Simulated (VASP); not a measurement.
Here is a VASP 6.6.1 calculation.

File POSCAR:

```
F
1.0
    0.0000000000      2.4691510941      2.4691510941
    2.4691510941      0.0000000000      2.4691510941
    2.4691510941      2.4691510941      0.0000000000
F
2
Direct
    0.0000000000      0.0000000000      0.0000000000
    0.2500000000      0.2500000000      0.2500000000
```

The input INCAR.step1:

```
SYSTEM = F
ALGO = Normal
EDIFF = 1E-4
ENCUT = 520
GGA = PE
ISMEAR = -1
LASPH = .TRUE.
LCHARG = .FALSE.
LREAL = .FALSE.
LWAVE = .TRUE.
NBANDS = 14
NELM = 100
PREC = Accurate
SIGMA = 0.05
```

INCAR.step2

```
SYSTEM = F
ALGO = Normal
EDIFF = 1E-8
ENCUT = 520
ISIF = 2
ISMEAR = -1
ISTART = 1
LASPH = .TRUE.
LCHARG = .FALSE.
LEFG = .TRUE.
LMIXTAU = .TRUE.
LREAL = .FALSE.
LWAVE = .FALSE.
METAGGA = R2SCAN
NBANDS = 14
NELM = 100
PREC = Accurate
SIGMA = 0.05
```

KPOINTS

```
k-points
0
G
  16 16 16
  0 0 0
```

Potentials or basis: VASP PAW PBE potentials, release 64 (F).

Launch:

```console
$ cat potpaw_PBE.64/F/POTCAR > POTCAR
$ cp INCAR.step1 INCAR
$ mpirun -np 1 vasp_std > vasp.out
$ cp INCAR.step2 INCAR
$ mpirun -np 1 vasp_std > vasp.out
```

Question: What does it give for the band gap on the k mesh?

Answer: Zero (band 7 reaches -5.60 eV, above the bottom of band 8 at -6.51 eV).

Question: Predict the pressure.

Answer: -4.3 GPa.

Caveat: without QUAD_EFG the Cq values of the log hold for a quadrupole moment of 1 mb, not for the nuclei; the PAW data sets were made with another functional, which shifts forces and pressure a little.

Run time: the VASP run behind this (2 atoms in its input) took 5.7 min on one MPI rank of AMD EPYC 7R43 (Zen 3). The host was shared with other jobs, which can slow a run.
